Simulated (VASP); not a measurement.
# CuW (Pm-3m) in VASP: single point with r2SCAN

Aim: the single point of CuW with r2SCAN.

Program: VASP 6.6.1. These are calculated values, not measurements. Logs are shortened: lines on timing, memory, paths and dates and some standing lists are left out, and cuts for length are marked.

## (1) The cell of the first run

It takes space group Pm-3m (No. 221, cubic). The conventional cell has a = 3.144 Å, b = 3.144 Å, c = 3.144 Å, α = 90.00°, β = 90.00°, γ = 90.00°. W (site symmetry m-3m) has 8 Cu at 2.72 Å and 6 W at 3.14 Å within 3.6 Å. Within 3.6 Å of Cu (site symmetry m-3m) lie 8 W at 2.72 Å and 6 Cu at 3.14 Å.

## (2) Single point, r2SCAN

File POSCAR:

```
CuW
1.0
    3.1436584700      0.0000000000      0.0000000000
    0.0000000000      3.1436584700      0.0000000000
    0.0000000000      0.0000000000      3.1436584700
W Cu
1 1
Direct
    0.5000000000      0.5000000000      0.5000000000
    0.0000000000      0.0000000000      0.0000000000
```

File INCAR.step1:

```
SYSTEM = CuW
PREC = Accurate
ENCUT = 660
ISMEAR = -1
SIGMA = 0.0354
LREAL = .False.
LASPH = .True.
NELM = 120
NBANDS = 20
GGA = PE
ALGO = Normal
EDIFF = 1E-5
LWAVE = .True.
LCHARG = .False.
GGA_COMPAT = .False.
```

File INCAR.step2:

```
SYSTEM = CuW
PREC = Accurate
ENCUT = 660
EDIFF = 1E-6
ISMEAR = -1
SIGMA = 0.0354
LREAL = .False.
LASPH = .True.
NELM = 120
ALGO = Normal
ISIF = 2
LWAVE = .False.
LCHARG = .True.
METAGGA = R2SCAN
LMIXTAU = .True.
LELF = .True.
LVHAR = .True.
NBANDS = 20
ISTART = 1
GGA_COMPAT = .False.
```

File KPOINTS:

```
regular mesh
0
Gamma
  11 11 11
  0 0 0
```

Potentials or basis: VASP PAW PBE potentials, release 64 (W_sv, Cu).

The run is started by

```bash
$ cat potpaw_PBE.64/W_sv/POTCAR potpaw_PBE.64/Cu/POTCAR > POTCAR
$ cp INCAR.step1 INCAR
$ mpirun -np 1 vasp_std > vasp.out
$ cp INCAR.step2 INCAR
$ mpirun -np 1 vasp_std > vasp.out
```

OUTCAR:

```text
SYSTEM = CuW
   PREC = Accurate
   ENCUT = 660
   EDIFF = 1E-6
   ISMEAR = -1
   LREAL = .False.
   LASPH = .True.
   NELM = 120
   ISIF = 2
   METAGGA = R2SCAN
   ISTART = 1

 ion  position               nearest neighbor table
   1  0.500  0.500  0.500-   2 2.72   2 2.72   2 2.72   2 2.72   2 2.72   2 2.72   2 2.72   2 2.72

   2  0.000  0.000  0.000-   1 2.72   1 2.72   1 2.72   1 2.72   1 2.72   1 2.72   1 2.72   1 2.72

  LATTYP: Found a simple cubic cell.
 ALAT       =     3.1436584700

  Lattice vectors:

 A1 = (   3.1436584700,   0.0000000000,   0.0000000000)
 A2 = (   0.0000000000,   3.1436584700,   0.0000000000)
 A3 = (   0.0000000000,   0.0000000000,   3.1436584700)

Analysis of symmetry for initial positions (statically):
=====================================================================
 Subroutine PRICEL returns:
 Original cell was already a primitive cell.

 Routine SETGRP: Setting up the symmetry group for a
 simple cubic supercell.

 Subroutine GETGRP returns: Found 48 space group operations
 (whereof 48 operations were pure point group operations)
 out of a pool of 48 trial point group operations.

The static configuration has the point symmetry O_h .

Analysis of symmetry for dynamics (positions and initial velocities):
=====================================================================
 Subroutine PRICEL returns:
 Original cell was already a primitive cell.

 Routine SETGRP: Setting up the symmetry group for a
 simple cubic supercell.

 Subroutine GETGRP returns: Found 48 space group operations
 (whereof 48 operations were pure point group operations)
 out of a pool of 48 trial point group operations.

The dynamic configuration has the point symmetry O_h .

 Subroutine INISYM returns: Found 48 space group operations
 (whereof 48 operations are pure point group operations),
 and found     1 'primitive' translations

----------------------------------------------------------------------------------------

                                     Primitive cell

  volume of cell :      31.0675

  direct lattice vectors                    reciprocal lattice vectors
     3.143658470  0.000000000  0.000000000     0.318100713  0.000000000  0.000000000
     0.000000000  3.143658470  0.000000000     0.000000000  0.318100713  0.000000000
     0.000000000  0.000000000  3.143658470     0.000000000  0.000000000  0.318100713

  length of vectors
     3.143658470  3.143658470  3.143658470     0.318100713  0.318100713  0.318100713

  position of ions in fractional coordinates (direct lattice)
     0.500000000  0.500000000  0.500000000
     0.000000000  0.000000000  0.000000000

  ion indices of the primitive-cell ions
   primitive index   ion index
                 1           1
                 2           2

----------------------------------------------------------------------------------------

 KPOINTS: regular mesh

Automatic generation of k-mesh.
 Grid dimensions read from file:
 generate k-points for:   11   11   11

 Generating k-lattice:

  Cartesian coordinates                     Fractional coordinates (reciprocal lattice)
     0.028918247  0.000000000  0.000000000     0.090909091  0.000000000  0.000000000
     0.000000000  0.028918247  0.000000000     0.000000000  0.090909091  0.000000000
     0.000000000  0.000000000  0.028918247     0.000000000  0.000000000  0.090909091

  Length of vectors
     0.028918247  0.028918247  0.028918247

  Shift w.r.t. Gamma in fractional coordinates (k-lattice)
     0.000000000  0.000000000  0.000000000

 Subroutine IBZKPT returns following result:
 ===========================================

 Found     56 irreducible k-points:

 Following reciprocal coordinates:
            Coordinates               Weight
  0.000000  0.000000  0.000000      1.000000
  0.090909  0.000000  0.000000      6.000000
  0.181818  0.000000  0.000000      6.000000
  0.272727  0.000000  0.000000      6.000000
  0.363636  0.000000  0.000000      6.000000
  0.454545  0.000000  0.000000      6.000000
[... 16 lines left out ...]
  0.181818  0.090909  0.090909     24.000000
  0.272727  0.090909  0.090909     24.000000
 [... further k-points ...]
   k-points           NKPTS =     56   k-points in BZ     NKDIM =     56   number of bands    NBANDS=     20
   number of dos      NEDOS =    301   number of ions     NIONS =      2
   total plane-waves  NPLWV =  21952
   dimension x,y,z NGX =    28 NGY =   28 NGZ =   28
   dimension x,y,z NGXF=    56 NGYF=   56 NGZF=   56
   ions per type =               1   1
   NGX,Y,Z   is equivalent  to a cutoff of  14.81, 14.81, 14.81 a.u.
   NGXF,Y,Z  is equivalent  to a cutoff of  29.61, 29.61, 29.61 a.u.
 SYSTEM =  CuW
   PREC   = accura    normal or accurate (medium, high low for compatibility)
   ISTART =      1    job   : 0-new  1-cont  2-samecut
   ICHARG =      0    charge: 1-file 2-atom 10-const
   ISPIN  =      1    spin polarized calculation?
   LNONCOLLINEAR =      F non collinear calculations
   LSORBIT =      F    spin-orbit coupling
   LASPH  =      T    aspherical Exc in radial PAW
   ENCUT  =  660.0 eV  48.51 Ry    6.96 a.u.   6.59  6.59  6.59*2*pi/ulx,y,z
   NELM   =    120;   NELMIN=  2; NELMDL=  0     # of ELM steps
   EDIFF  = 0.1E-05   stopping-criterion for ELM
   LREAL  =      F    real-space projection
   EDIFFG = 0.1E-04   stopping-criterion for IOM
   NSW    =      0    number of steps for IOM
   IBRION =     -1    ionic relax: 0-MD 1-quasi-New 2-CG
   NFREE  =      0    steps in history (QN), initial steepest desc. (CG)
   ISIF   =      2    stress and relaxation
   ISYM   =      2    0-nonsym 1-usesym 2-fastsym
   POTIM  = 0.5000    time-step for ionic-motion
   TEBEG  =    0.0;   TEEND  =   0.0 temperature during run
   PSTRESS=    0.0 pullay stress
   NELECT =      25.0000    total number of electrons
   NUPDOWN=      -1.0000    fix difference up-down
   EMIN   =  10.00;   EMAX   =-10.00  energy-range for DOS
   EFERMI =   0.00;   METHOD = LEGACY
   ISMEAR =    -1;   SIGMA  =   0.04  broadening in eV -4-tet -1-fermi 0-gaus
   EFERMI_NEDOS =   21; number of points for ismear=-14 and -15
   IALGO  =     38    algorithm
   IMIX   =      4    mixing-type and parameters
     AMIX     =   0.40;   BMIX     =  1.00
     AMIX_MAG =   1.60;   BMIX_MAG =  1.00
  volume/ion in A,a.u.               =      15.53       104.83
  Fermi-wavevector in a.u.,A,eV,Ry     =   1.522718  2.877520 31.547421  2.318670
  Thomas-Fermi vector in A             =   2.631259
   LORBIT       =      0    0 simple, 1 ext, 2 COOP (PROOUT), +10 PAW based schemes
   METAGGA = R2SCAN    functional components
   LHFCALC =     F    Hartree Fock is set to
   AEXX    =    0.0000 exact exchange contribution
   IVDW    =     0    specifies the selected vdW correction
   LEPSILON=     F    determine dielectric tensor
   LRPA    =     F    only Hartree local field effects (RPA)
 non-spin polarized calculation
  energy-cutoff  :      660.00
  volume of cell :       31.07
 maximum number of plane-waves:      1213
 NGX is ok and might be reduce to    28

 number of electron      24.9999984 magnetization

 Free energy of the ion-electron system (eV)
  ---------------------------------------------------
  ext. energy  EPLUGINS =         0.00000000
  ---------------------------------------------------
  free energy    TOTEN  =       -60.55215586 eV

  energy without entropy =      -60.54214651  energy(sigma->0) =      -60.54715119

 E-fermi :   8.1033     XC(G=0): -13.7953

 val. band max:        8.0999186638   @ k =   0.3636   0.1818   0.0000
 cond. band min:       8.1119052168   @ k =   0.4545   0.0909   0.0000
 fundamental gap:      0.0119865530
 Fermi energy:         8.1033103353

 k-point     1 :       0.0000    0.0000    0.0000
  band No.  band energies     occupation
      1     -68.1526      2.00000
      2     -31.5000      2.00000
      3     -31.5000      2.00000
      4     -31.5000      2.00000
      5      -1.1294      2.00000
      6       3.2432      2.00000
[... 12 lines left out ...]
     19      22.4919      0.00000
     20      24.4722      0.00000

 k-point     2 :       0.0909    0.0000    0.0000
  band No.  band energies     occupation
      1     -68.1518      2.00000
      2     -31.5203      2.00000
      3     -31.4985      2.00000
      4     -31.4985      2.00000
      5      -0.9596      2.00000
      6       3.3091      2.00000
[... 12 lines left out ...]
     19      22.9811      0.00000
     20      23.6378      0.00000

 k-point     3 :       0.1818    0.0000    0.0000
  band No.  band energies     occupation
      1     -68.1495      2.00000
      2     -31.5745      2.00000
      3     -31.4942      2.00000
      4     -31.4942      2.00000
      5      -0.4667      2.00000
      6       3.4996      2.00000
[... 12 lines left out ...]
     19      22.3264      0.00000
     20      23.2681      0.00000

 k-point     4 :       0.2727    0.0000    0.0000
  band No.  band energies     occupation
      1     -68.1465      2.00000
      2     -31.6447      2.00000
      3     -31.4886      2.00000
      4     -31.4886      2.00000
      5       0.2999      2.00000
      6       3.7001      2.00000
[... 12 lines left out ...]
     19      21.2003      0.00000
     20      23.1399      0.00000

 k-point     5 :       0.3636    0.0000    0.0000
  band No.  band energies     occupation
      1     -68.1437      2.00000
      2     -31.7085      2.00000
      3     -31.4835      2.00000
      4     -31.4835      2.00000
      5       1.2544      2.00000
      6       3.7335      2.00000
[... 12 lines left out ...]
     19      20.5085      0.00000
     20      22.7330      0.00000
[... 353 lines left out ...]
      6       3.0330      2.00000
[... 12 lines left out ...]
     19      21.0112      0.00000
     20      22.3743      0.00000

 k-point    22 :       0.0909    0.0909    0.0909
  band No.  band energies     occupation
      1     -68.1501      2.00000
      2     -31.5188      2.00000
      3     -31.5162      2.00000
      4     -31.5162      2.00000
      5      -0.6256      2.00000
      6       3.4486      2.00000
[... 12 lines left out ...]
     19      23.9910      0.00000
     20      23.9910      0.00000

 k-point    23 :       0.1818    0.0909    0.0909
  band No.  band energies     occupation
      1     -68.1478      2.00000
      2     -31.5709      2.00000
      3     -31.5132      2.00000
      4     -31.5118      2.00000
      5      -0.1454      2.00000
      6       3.6160      2.00000
[... 12 lines left out ...]
     19      22.8715      0.00000
     20      24.3309      0.00000

 k-point    24 :       0.2727    0.0909    0.0909
  band No.  band energies     occupation
      1     -68.1448      2.00000
      2     -31.6406      2.00000
      3     -31.5073      2.00000
      4     -31.5061      2.00000
      5       0.5971      2.00000
      6       3.8222      2.00000
[... 12 lines left out ...]
     19      21.9138      0.00000
     20      24.4897      0.00000

 [... further k-points ...]

------------------------ aborting loop because EDIFF is reached ----------------------------------------

  FORCE on cell =-STRESS in cart. coord.  units (eV):
  Direction    XX          YY          ZZ          XY          YZ          ZX
  --------------------------------------------------------------------------------------
  -------------------------------------------------------------------------------------
  Total       -4.6717776     -4.6717776     -4.6717776     -0.0000000     -0.0000000      0.0000000
  in kB     -240.9276624   -240.9276624   -240.9276624     -0.0000000     -0.0000000      0.0000000
  external PRESSURE =    -240.9276624 kB  Pullay stress =       0.0000000 kB

 VOLUME and BASIS-vectors are now :
 -----------------------------------------------------------------------------
  energy-cutoff  :      660.00
  volume of cell :       31.07
      direct lattice vectors                 reciprocal lattice vectors
     3.143658470  0.000000000  0.000000000     0.318100713  0.000000000  0.000000000
     0.000000000  3.143658470  0.000000000     0.000000000  0.318100713  0.000000000
     0.000000000  0.000000000  3.143658470     0.000000000  0.000000000  0.318100713

 POSITION                                       TOTAL-FORCE (eV/Angst)
 -----------------------------------------------------------------------------------
      1.57183      1.57183      1.57183         0.000000      0.000000      0.000000
      0.00000      0.00000      0.00000         0.000000      0.000000      0.000000
 -----------------------------------------------------------------------------------
    total drift:                               -0.000000      0.000000      0.000000

  FREE ENERGIE OF THE ION-ELECTRON SYSTEM (eV)
  ---------------------------------------------------
  free  energy   TOTEN  =       -60.5521558649 eV

  energy  without entropy=      -60.5421465136  energy(sigma->0) =      -60.54715119
```

Run time: 2.5 min. Hardware: 1 thread of Intel Xeon (Emerald Rapids), shared host; peak memory 0.2 GiB.

Results:

```
Free energy            : -60.5522 eV
Pressure               : -24.1 GPa
Band gap on the k mesh : zero (an odd number of electrons rules out a gap without spin polarisation)
```

Caveat: the cell stands under tension; the PAW data sets were made with another functional, which shifts forces and pressure a little; spin-orbit coupling is left out, which moves the levels of the heavy elements.
